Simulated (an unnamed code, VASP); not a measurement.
# SnO2 in VASP and in the unnamed code

INCAR

```
PREC = Accurate ; ENCUT = 520
EDIFF = 1E-6 ; ISMEAR = 0
SIGMA = 0.05 ; LREAL = F
LASPH = T ; NELM = 80
ALGO = Normal ; ISIF = 2
LWAVE = F ; LCHARG = T
GGA = CA ; LELF = T
LVHAR = T ; NBANDS = 35
```

The input KPOINTS:

```
Automatic mesh
0
Gamma
  6 6 8
```

POSCAR

```
SnO2
1.0
    4.7201335122      0.0000000000      0.0000000000
    0.0000000000      4.7206343096      0.0000000000
    0.0000000000      0.0000000000      3.1888226875
Sn O
2 4
Direct
    0.4934944068      0.4924863052      0.5000000000
    0.0065189374     -0.0075252158      0.0000000000
    0.3087833424      0.3072282845      0.0000000000
    0.8568725620      0.2485648612      0.5000000000
    0.1911671515      0.8071856714      0.5000000000
    0.6430779320      0.7486074743      0.0000000000
```

Input for the unnamed code:

```yaml
crystal:
  lattice:
    - [4.7201335122, 0.0, 0.0]
    - [0.0, 4.7206343096, 0.0]
    - [0.0, 0.0, 3.1888226875]
  atoms:
    - { symbol: Sn, position: [0.4934944068, 0.4924863052, 0.5] }
    - { symbol: Sn, position: [0.0065189374, -0.0075252158, 0.0] }
    - { symbol: O, position: [0.3087833424, 0.3072282845, 0.0] }
    - { symbol: O, position: [0.856872562, 0.2485648612, 0.5] }
    - { symbol: O, position: [0.1911671515, 0.8071856714, 0.5] }
    - { symbol: O, position: [0.643077932, 0.7486074743, 0.0] }
basis:
  ecutwfc: 520.0
kpoints:
  mp_grid: { grid: [6, 6, 8] }
hamiltonian:
  xc: lda
  pseudopotentials: { kind: paw, paw: { folder: soft_1 } }
scf:
  occupations: { method: gaussian, width: 0.05 }
output:
  forces: true
  stress: true
  eigenvalues: true
```

Change from the starting cell: mode 4 frozen in at +0.179 Å and mode 7 at -0.174 Å (largest displacements).

Alike in both runs: task single point; functional LDA; k mesh 6 × 6 × 8; occupations gaussian, width 0.05 eV; no spin polarisation.

|  | VASP | unnamed code |
| --- | --- | --- |
| version | VASP 6.6.1 | unnamed code |
| potentials or method | VASP PAW LDA potentials, release 64 (Sn_d, O) | scalar-relativistic, plane waves, PAW |
| plane-wave cutoff (eV) | 520 | 520 |
| valence electrons in the cell | 52 | 52 |

The unnamed code gave:

| Item | Value |
| --- | --- |
| gap on the k mesh at the Fermi level (eV) | 1.38 |
| least direct gap on the mesh (eV) | 1.41 |
| pressure (GPa) | -1.8 |
| traceless stress, the component that is largest in VASP (GPa) | -2.42 |
| rms of the force components (eV/Å) | 0.547 |

Which values does VASP return?

gap on the k mesh at the Fermi level (eV): 1.40; least direct gap on the mesh (eV): 1.42; pressure (GPa): -0.5; traceless stress, the component that is largest in VASP (GPa): -2.61; rms of the force components (eV/Å): 0.550.

The unnamed code warns that its potentials were made for another functional, while VASP's fit it. LDA's correlation is that of Perdew and Zunger in VASP and of Perdew and Wang (1992) in the unnamed code. Atom by atom the forces differ by 0.019 eV/Å (rms over components).

Cost of the runs:

|  | VASP | unnamed code |
| --- | --- | --- |
| wall time | not given | 12 s |
| run on | 1 core | 2 threads |
| processor | Intel Xeon 8259CL | Intel Xeon Platinum 8375C (Ice Lake) |
| launch command | `mpirun -np 1 vasp_std > vasp.out` | `dft run input.yaml --threads 2 --pin off --max-ram 4096MiB --backend cpu --events-out ev --progress --plain --runs-dir out` |

Each run was timed once on a shared host, so it is rough. A run may also have computed things that aren't shown. The unnamed code was a development build.
